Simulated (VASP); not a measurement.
# Zr in VASP: single point with PBEsol+D4

Aim: the single point of Zr with PBEsol+D4.

Everything below comes from runs of VASP 6.6.1. Logs are shortened: lines on timing, memory, paths and dates and some standing lists are left out, and cuts for length are marked.

## (1) The cell of the first run

The cell holds a slab with vacuum, 3 atoms: a = 3.250 Å, b = 3.250 Å, c = 25.351 Å, α = 90.00°, β = 90.00°, γ = 120.00°.

## (2) Single point, PBEsol+D4

Contents of INCAR:

```
SYSTEM = Zr
  ALGO = Normal
  DIPOL = 0.5 0.5 0.372
  EDIFF = 1E-6
  ENCUT = 400
  GGA = PS
  GGA_COMPAT = .False.
  IDIPOL = 3
  ISIF = 2
  ISMEAR = 1
  IVDW = 13
  LASPH = .True.
  LCHARG = .False.
  LDIPOL = .True.
  LREAL = .False.
  LWAVE = .False.
  NBANDS = 25
  NELM = 120
  NELMDL = -8
  PREC = Accurate
  SIGMA = 0.1
```

Contents of KPOINTS:

```
k-points
0
Gamma
  12 12 1
  0 0 0
```

Contents of POSCAR:

```
Zr
1.0
    3.2499135292      0.0000000000      0.0000000000
   -1.6249567646      2.8145076764      0.0000000000
    0.0000000000      0.0000000000     25.3512758846
Zr
3
Direct
    0.3333333333      0.6666666667      0.2761202249
    0.6666666667      0.3333333333      0.3705973424
    0.3333333333      0.6666666667      0.4702239505
```

Potentials or basis: VASP PAW PBE potentials, release 64 (Zr_sv).

Launch:

```console
$ cat potpaw_PBE.64/Zr_sv/POTCAR > POTCAR
$ mpirun -np 1 vasp_std > vasp.out
```

OUTCAR:

```text
SYSTEM = Zr
   EDIFF = 1E-6
   ENCUT = 400
   GGA = PS
   ISIF = 2
   ISMEAR = 1
   IVDW = 13
   LASPH = .True.
   LREAL = .False.
   NELM = 120
   NELMDL = -8
   PREC = Accurate

 ion  position               nearest neighbor table
   1  0.333  0.667  0.276-   2 3.04   2 3.04   2 3.04
   2  0.667  0.333  0.371-   1 3.04   1 3.04   1 3.04   3 3.15   3 3.15   3 3.15
   3  0.333  0.667  0.470-   2 3.15   2 3.15   2 3.15

  LATTYP: Found a hexagonal cell.
 ALAT       =     3.2499135292
 C/A-ratio  =     7.8006001258

  Lattice vectors:

 A1 = (   3.2499135292,   0.0000000000,   0.0000000000)
 A2 = (  -1.6249567646,   2.8145076764,   0.0000000000)
 A3 = (   0.0000000000,   0.0000000000,  25.3512758846)

Analysis of symmetry for initial positions (statically):
=====================================================================
 Subroutine PRICEL returns:
 Original cell was already a primitive cell.

 Routine SETGRP: Setting up the symmetry group for a
 hexagonal supercell.

 Subroutine GETGRP returns: Found  6 space group operations
 (whereof  6 operations were pure point group operations)
 out of a pool of 24 trial point group operations.

The static configuration has the point symmetry C_3v.

Analysis of symmetry for dynamics (positions and initial velocities):
=====================================================================
 Subroutine PRICEL returns:
 Original cell was already a primitive cell.

 Routine SETGRP: Setting up the symmetry group for a
 hexagonal supercell.

 Subroutine GETGRP returns: Found  6 space group operations
 (whereof  6 operations were pure point group operations)
 out of a pool of 24 trial point group operations.

The dynamic configuration has the point symmetry C_3v.

 Subroutine INISYM returns: Found  6 space group operations
 (whereof  6 operations are pure point group operations),
 and found     1 'primitive' translations

----------------------------------------------------------------------------------------

                                     Primitive cell

  volume of cell :     231.8858

  direct lattice vectors                    reciprocal lattice vectors
     3.249913529  0.000000000  0.000000000     0.307700494  0.177650963  0.000000000
    -1.624956765  2.814507676  0.000000000     0.000000000  0.355301927  0.000000000
     0.000000000  0.000000000 25.351275885     0.000000000  0.000000000  0.039445746

  length of vectors
     3.249913529  3.249913529 25.351275885     0.355301927  0.355301927  0.039445746

  position of ions in fractional coordinates (direct lattice)
     0.333333333  0.666666667  0.276120225
     0.666666667  0.333333333  0.370597342
     0.333333333  0.666666667  0.470223950

  ion indices of the primitive-cell ions
   primitive index   ion index
                 1           1
                 2           2
                 3           3

----------------------------------------------------------------------------------------

 KPOINTS: k-points

Automatic generation of k-mesh.
 Grid dimensions read from file:
 generate k-points for:   12   12    1

 Generating k-lattice:

  Cartesian coordinates                     Fractional coordinates (reciprocal lattice)
     0.025641708  0.014804247  0.000000000     0.083333333  0.000000000  0.000000000
     0.000000000  0.029608494  0.000000000     0.000000000  0.083333333  0.000000000
     0.000000000  0.000000000  0.039445746     0.000000000  0.000000000  1.000000000

  Length of vectors
     0.029608494  0.029608494  0.039445746

  Shift w.r.t. Gamma in fractional coordinates (k-lattice)
     0.000000000  0.000000000  0.000000000

 Subroutine IBZKPT returns following result:
 ===========================================

 Found     19 irreducible k-points:

 Following reciprocal coordinates:
            Coordinates               Weight
  0.000000  0.000000  0.000000      1.000000
  0.083333  0.000000  0.000000      6.000000
  0.166667  0.000000  0.000000      6.000000
  0.250000  0.000000  0.000000      6.000000
  0.333333  0.000000  0.000000      6.000000
  0.416667  0.000000  0.000000      6.000000
[... 11 lines left out ...]
  0.333333  0.250000  0.000000     12.000000
  0.333333  0.333333  0.000000      2.000000
   k-points           NKPTS =     19   k-points in BZ     NKDIM =     19   number of bands    NBANDS=     25
   number of dos      NEDOS =    301   number of ions     NIONS =      3
   total plane-waves  NPLWV =  96768
   dimension x,y,z NGX =    24 NGY =   24 NGZ =  168
   dimension x,y,z NGXF=    48 NGYF=   48 NGZF=  336
   ions per type =               3
   NGX,Y,Z   is equivalent  to a cutoff of  12.28, 12.28, 11.02 a.u.
   NGXF,Y,Z  is equivalent  to a cutoff of  24.55, 24.55, 22.03 a.u.
 SYSTEM =  Zr
   PREC   = accura    normal or accurate (medium, high low for compatibility)
   ISTART =      0    job   : 0-new  1-cont  2-samecut
   ICHARG =      2    charge: 1-file 2-atom 10-const
   ISPIN  =      1    spin polarized calculation?
   LNONCOLLINEAR =      F non collinear calculations
   LSORBIT =      F    spin-orbit coupling
   LASPH  =      T    aspherical Exc in radial PAW
   ENCUT  =  400.0 eV  29.40 Ry    5.42 a.u.   5.30  5.30 41.34*2*pi/ulx,y,z
   NELM   =    120;   NELMIN=  2; NELMDL= -8     # of ELM steps
   EDIFF  = 0.1E-05   stopping-criterion for ELM
   LREAL  =      F    real-space projection
   EDIFFG = 0.1E-04   stopping-criterion for IOM
   NSW    =      0    number of steps for IOM
   IBRION =     -1    ionic relax: 0-MD 1-quasi-New 2-CG
   NFREE  =      0    steps in history (QN), initial steepest desc. (CG)
   ISIF   =      2    stress and relaxation
   ISYM   =      2    0-nonsym 1-usesym 2-fastsym
   POTIM  = 0.5000    time-step for ionic-motion
   TEBEG  =    0.0;   TEEND  =   0.0 temperature during run
   PSTRESS=    0.0 pullay stress
   NELECT =      36.0000    total number of electrons
   NUPDOWN=      -1.0000    fix difference up-down
   EMIN   =  10.00;   EMAX   =-10.00  energy-range for DOS
   EFERMI =   0.00;   METHOD = LEGACY
   ISMEAR =     1;   SIGMA  =   0.10  broadening in eV -4-tet -1-fermi 0-gaus
   EFERMI_NEDOS =   21; number of points for ismear=-14 and -15
   IALGO  =     38    algorithm
   IMIX   =      4    mixing-type and parameters
     AMIX     =   0.40;   BMIX     =  1.00
     AMIX_MAG =   1.60;   BMIX_MAG =  1.00
  volume/ion in A,a.u.               =      77.30       521.61
  Fermi-wavevector in a.u.,A,eV,Ry     =   0.879868  1.662710 10.533197  0.774168
  Thomas-Fermi vector in A             =   2.000151
   LORBIT       =      0    0 simple, 1 ext, 2 COOP (PROOUT), +10 PAW based schemes
   GGA     = PS    functional components
   LHFCALC =     F    Hartree Fock is set to
   AEXX    =    0.0000 exact exchange contribution
   IVDW    =    13    specifies the selected vdW correction
   LEPSILON=     F    determine dielectric tensor
   LRPA    =     F    only Hartree local field effects (RPA)
 non-spin polarized calculation
 Methfessel and Paxton  Order N= 1 SIGMA  =   0.10
  energy-cutoff  :      400.00
  volume of cell :      231.89
 maximum number of plane-waves:      4249
 NGX is ok and might be reduce to    24

 dipolmoment           0.000000      0.000000      0.000320 electrons x Angstroem

 number of electron      36.0000001 magnetization

 dipolmoment           0.000000      0.000000     -0.005475 electrons x Angstroem

 Free energy of the ion-electron system (eV)
  ---------------------------------------------------
  ext. energy  EPLUGINS =         0.00000000
  ---------------------------------------------------
  free energy    TOTEN  =       -25.20590865 eV

  energy without entropy =      -25.20434443  energy(sigma->0) =      -25.20538725

 E-fermi :  -0.2208     XC(G=0):  -4.1507

 val. band max:       -0.2451317253   @ k =   0.0000   0.0000   0.0000
 cond. band min:      -0.2183313804   @ k =   0.0833   0.0000   0.0000
 fundamental gap:      0.0268003449
 Fermi energy:        -0.2208097779

 k-point     1 :       0.0000    0.0000    0.0000
  band No.  band energies     occupation
      1     -49.0670      2.00000
      2     -49.0191      2.00000
      3     -48.5397      2.00000
      4     -27.4195      2.00000
      5     -27.1817      2.00000
      6     -26.7345      2.00000
[... 17 lines left out ...]
     24       1.1251     -0.00000
     25       1.2506     -0.00000

 k-point     2 :       0.0833    0.0000    0.0000
  band No.  band energies     occupation
      1     -49.0615      2.00000
      2     -49.0135      2.00000
      3     -48.5351      2.00000
      4     -27.4044      2.00000
      5     -27.1809      2.00000
      6     -26.7812      2.00000
[... 17 lines left out ...]
     24       1.2743     -0.00000
     25       1.2943     -0.00000

 k-point     3 :       0.1667    0.0000    0.0000
  band No.  band energies     occupation
      1     -49.0466      2.00000
      2     -48.9979      2.00000
      3     -48.5224      2.00000
      4     -27.3633      2.00000
      5     -27.1817      2.00000
      6     -26.9067      2.00000
[... 17 lines left out ...]
     24       1.3257     -0.00000
     25       1.7051     -0.00000

 k-point     4 :       0.2500    0.0000    0.0000
  band No.  band energies     occupation
      1     -49.0261      2.00000
      2     -48.9765      2.00000
      3     -48.5050      2.00000
      4     -27.3136      2.00000
      5     -27.1949      2.00000
      6     -27.0642      2.00000
[... 17 lines left out ...]
     24       1.7659     -0.00000
     25       2.3516      0.00000
[... 337 lines left out ...]
 k-point    17 :       0.2500    0.2500    0.0000
  band No.  band energies     occupation
      1     -48.9851      2.00000
      2     -48.9331      2.00000
      3     -48.4701      2.00000
      4     -27.3183      2.00000
      5     -27.2511      2.00000
      6     -27.2302      2.00000
[... 17 lines left out ...]
     24       2.6867      0.00000
     25       2.8097      0.00000

 k-point    18 :       0.3333    0.2500    0.0000
  band No.  band energies     occupation
      1     -48.9775      2.00000
      2     -48.9251      2.00000
      3     -48.4637      2.00000
      4     -27.3168      2.00000
      5     -27.2690      2.00000
      6     -27.2232      2.00000
[... 17 lines left out ...]
     24       3.0689      0.00000
     25       3.2232      0.00000

 k-point    19 :       0.3333    0.3333    0.0000
  band No.  band energies     occupation
      1     -48.9748      2.00000
      2     -48.9222      2.00000
      3     -48.4614      2.00000
      4     -27.2682      2.00000
      5     -27.2230      2.00000
      6     -27.2110      2.00000
[... 17 lines left out ...]
     24       3.1808      0.00000
     25       3.4395      0.00000

------------------------ aborting loop because EDIFF is reached ----------------------------------------

 vacuum level on the upper side and lower side of the slab       (xc-potential included)        -0.060         0.046

  DFT-D4 for vdW energy calculation

  Edisp (eV):   -0.22731

  FORCE on cell =-STRESS in cart. coord.  units (eV):
  Direction    XX          YY          ZZ          XY          YZ          ZX
  --------------------------------------------------------------------------------------
  -------------------------------------------------------------------------------------
  Total      -3.86017    -3.86017    -0.95703     0.00000     0.00000    -0.00000
  in kB     -26.67120   -26.67120    -6.61243     0.00000     0.00000    -0.00000
  external pressure =      -19.98 kB  Pullay stress =        0.00 kB

 VOLUME and BASIS-vectors are now :
 -----------------------------------------------------------------------------
  energy-cutoff  :      400.00
  volume of cell :      231.89
      direct lattice vectors                 reciprocal lattice vectors
     3.249913529  0.000000000  0.000000000     0.307700494  0.177650963  0.000000000
    -1.624956765  2.814507676  0.000000000     0.000000000  0.355301927  0.000000000
     0.000000000  0.000000000 25.351275885     0.000000000  0.000000000  0.039445746

 POSITION                                       TOTAL-FORCE (eV/Angst)
 -----------------------------------------------------------------------------------
     -0.00000      1.87634      7.00000         0.000000      0.000000     -0.021091
      1.62496      0.93817      9.39512         0.000000     -0.000000      0.372456
     -0.00000      1.87634     11.92078        -0.000000      0.000000     -0.351365
 -----------------------------------------------------------------------------------
    total drift:                                0.000000     -0.000000      0.000093

  FREE ENERGIE OF THE ION-ELECTRON SYSTEM (eV)
  ---------------------------------------------------
  free  energy   TOTEN  =       -25.4332220615 eV

  energy  without entropy=      -25.4316578391  energy(sigma->0) =      -25.43270065

 vacuum level on the upper side and lower side of the slab         3.891         4.018
```

It took 2 min on 1 thread of Intel Xeon 8481C, shared host; peak memory 0.29 GiB.

What came out:

```yaml
Free_energy: -25.4332 eV
Largest_force: 0.372 eV/Å
Band_gap_on_the_k_mesh: zero (bands 18 and 19 overlap by 1.13 eV)
Dispersion_energy_per_atom: -0.076 eV
```

Forces in eV/Å, atoms in the order of the input:
```
Zr   0.000  0.000 -0.021
Zr   0.000  0.000  0.372
Zr   0.000  0.000 -0.351
```

Caveat: the PAW data sets were made with another functional, which shifts forces and pressure a little.

The gap in the log of VASP goes by the Fermi energy; the results here count the filled bands.